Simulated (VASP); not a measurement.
## AlGeSbH2: relaxation of cell and atoms with PBE

AlGeSbH2:

```
Al Ge Sb H
1.0
     4.64865    0.00000    0.00000
    -2.32432    4.02585    0.00000
     0.00000    0.00000    5.06291
Al Ge Sb H
1 1 1 2
Direct
  0.33333 0.66667 0.50000
  0.66667 0.33333 0.50000
  0.66667 0.33333 0.00000
  0.00000 0.00000 0.00000
  0.33333 0.66667 0.00000
```

The cell was generated, and may not be a known phase.

| Property | Result |
| --- | --- |
| Program | VASP 6.6.1 |
| Task | relaxation of cell and atoms |
| Functional | PBE |
| Potentials or basis | VASP PAW PBE potentials, release 64 (Al, Ge_d, Sb, H) |
| Cutoff | 500 eV |
| k mesh | 3 × 3 × 3 |
| Occupations | gaussian, width 0.15 eV |
| Spin | no spin polarisation |
| Dipole correction | no |
| Further INCAR settings | ALGO = Normal; EDIFF = 1e-07; IBRION = 2; EDIFFG = -0.08; NSW = 36; ISIF = 3 |

```
Relaxed volume                        : 17.18 Å³/atom
Relaxed cell                          : a = 4.205 Å, b = 4.205 Å, c = 5.611 Å, α = 90.00°, β = 90.00°, γ = 120.00°
Space group after relaxing (to 0.1 Å) : P-6m2 (No. 187)
Energy gained by relaxing             : 243.2 meV/atom
Ionic steps                           : 5
Pressure after relaxing               : 0.1 GPa
Band gap on the k mesh                : zero (bands 12 and 13 overlap by 0.03 eV)
```

Stress tensor (GPa, compression positive):
```
 0.40  0.00  0.00
 0.00  0.40  0.00
 0.00  0.00 -0.54
```

Step by step:
```
step  energy change (eV)  largest force (eV/Å)  pressure (GPa)  volume (Å³)
   1              0.0000                0.0000           -1.93        94.75
   2             -1.0452                0.0000           -2.85        91.08
   3             -1.1913                0.0000           -2.19        89.32
   4             -1.1991                0.0000           -1.85        88.86
   5             -1.2159                0.0000            0.09        85.92
```

Final structure:
```xyz
5
Lattice="4.2048 0.0000 0.0000 -2.1024 3.6414 0.0000 0.0000 0.0000 5.6114" Properties=species:S:1:pos:R:3 pbc="T T T"
Al    0.0000    2.4276    2.8057
Ge    2.1024    1.2138    2.8057
Sb    2.1024    1.2138    0.0000
H     0.0000    0.0000    0.0000
H     0.0000    2.4276    5.6114
```

Levels at points of the mesh, in eV from the Fermi level:
```
           k point  band 8  band 9  band 10  band 11  band 12  band 13  band 14  band 15  band 16
(0.00, 0.00, 0.00)   -4.69   -1.21    -1.12    -1.12     0.09     1.73     1.73     2.81     3.65
```

It took 55 s on 1 thread of Intel Xeon 8481C, on a shared host, peak memory 0.23 GiB.

Caveat: the k points lie up to 0.58 Å⁻¹ apart in the final cell; spin-orbit coupling is left out, which moves the levels of the heavy elements.
